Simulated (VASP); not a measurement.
Here is a VASP 6.6.1 calculation.

File INCAR:

```
SYSTEM = AlRu
PREC = Accurate ; ENCUT = 500
EDIFF = 1E-6 ; ISMEAR = 0
SIGMA = 0.1 ; LREAL = .FALSE.
LASPH = .TRUE. ; NELM = 120
ALGO = Normal ; ISIF = 2
LWAVE = .FALSE. ; LCHARG = .FALSE.
GGA = CA ; NBANDS = 16
GGA_COMPAT = .FALSE.
```

File KPOINTS:

```
regular mesh
0
G
  12 12 12
  0 0 0
```

POSCAR

```
AlRu
1.0
    2.9532764511      0.0000000000      0.0000000000
    0.0000000000      2.9532764511      0.0000000000
    0.0000000000      0.0000000000      2.9532764511
Al Ru
1 1
Direct
    0.0000000000      0.0000000000      0.0000000000
    0.5000000000      0.5000000000      0.5000000000
```

Potentials or basis: VASP PAW LDA potentials, release 64 (Al, Ru_pv).

Run with:

```sh
$ cat potpaw_LDA.64/Al/POTCAR potpaw_LDA.64/Ru_pv/POTCAR > POTCAR
$ mpirun -np 1 vasp_std > vasp.out
```

**Question.** Estimate the band gap on the k mesh.

**Answer.** Zero (an odd number of electrons rules out a gap without spin polarisation).

**Question.** Predict the pressure.

**Answer.** 0.6 GPa.

Cost: the LDA single point behind this (2 atoms in its input) took 24 s (wall time) on one MPI rank of Intel Xeon 8481C. The host was shared with other jobs.
